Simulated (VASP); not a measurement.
A run of VASP 6.6.1 is set up as follows.

INCAR

```
SYSTEM = BiSe3
ALGO     = Normal         ! electronic algorithm
EDIFF    = 1E-6           ! SCF threshold, eV
ENCUT    = 520            ! plane-wave cutoff, eV
GGA      = PE             ! functional
ISIF     = 2              ! what is computed and relaxed
ISMEAR   = 0              ! smearing method
LASPH    = .True.         ! aspherical terms in the spheres
LCHARG   = .True.         ! write CHGCAR
LELF     = .True.         ! ELF
LREAL    = .False.        ! projectors in reciprocal space
LVHAR    = .True.       
LWAVE    = .False.        ! write WAVECAR
NBANDS   = 43             ! bands
NELM     = 80             ! most SCF steps
PREC     = Accurate       ! precision mode
SIGMA    = 0.1            ! smearing width, eV
```

File KPOINTS:

```
k-points
0
Gamma
  6 6 6
  0 0 0
```

POSCAR

```
BiSe3
1.0
    5.9803890302      0.0000000000      0.0000000000
    0.0000000000      5.9803890302      0.0000000000
    0.0000000000      0.0000000000      5.9558673407
Bi Se
2 6
Direct
    0.0000000000      0.5000000000      0.5000000000
    0.5000000000      0.0000000000      0.5000000000
    0.8592230427      0.3592230427      0.0000000000
    0.1407769573      0.6407769573      0.0000000000
    0.3592230427      0.1407769573      0.0000000000
    0.6407769573      0.8592230427      0.0000000000
    0.5000000000      0.5000000000      0.5000000000
    0.0000000000      0.0000000000      0.5000000000
```

Potentials or basis: VASP PAW PBE potentials, release 64 (Bi_d, Se).

Launch:

```sh
$ cat potpaw_PBE.64/Bi_d/POTCAR potpaw_PBE.64/Se/POTCAR > POTCAR
$ mpirun -np 1 vasp_std > vasp.out
```

Problem. Predict the band gap on the k mesh.

Solution. Zero (bands 33 and 34 overlap by 0.63 eV).

Problem. What does it give for the largest force?

Solution. 0.021 eV/Å.

Problem. Predict the pressure.

Solution. 0.0 GPa.

Forces in eV/Å, atoms in the order of the input:
```
Bi   0.000  0.000  0.000
Bi   0.000  0.000  0.000
Se  -0.015 -0.015  0.000
Se   0.015  0.015  0.000
Se  -0.015  0.015  0.000
Se   0.015 -0.015  0.000
Se   0.000  0.000  0.000
Se   0.000  0.000  0.000
```

Caveat: spin-orbit coupling is left out, which moves the levels of the heavy elements.

The PBE single point behind this (8 atoms in its input) took 9 min of wall time on one MPI rank of Intel Xeon 8259CL. The host was shared, so the time is rough.
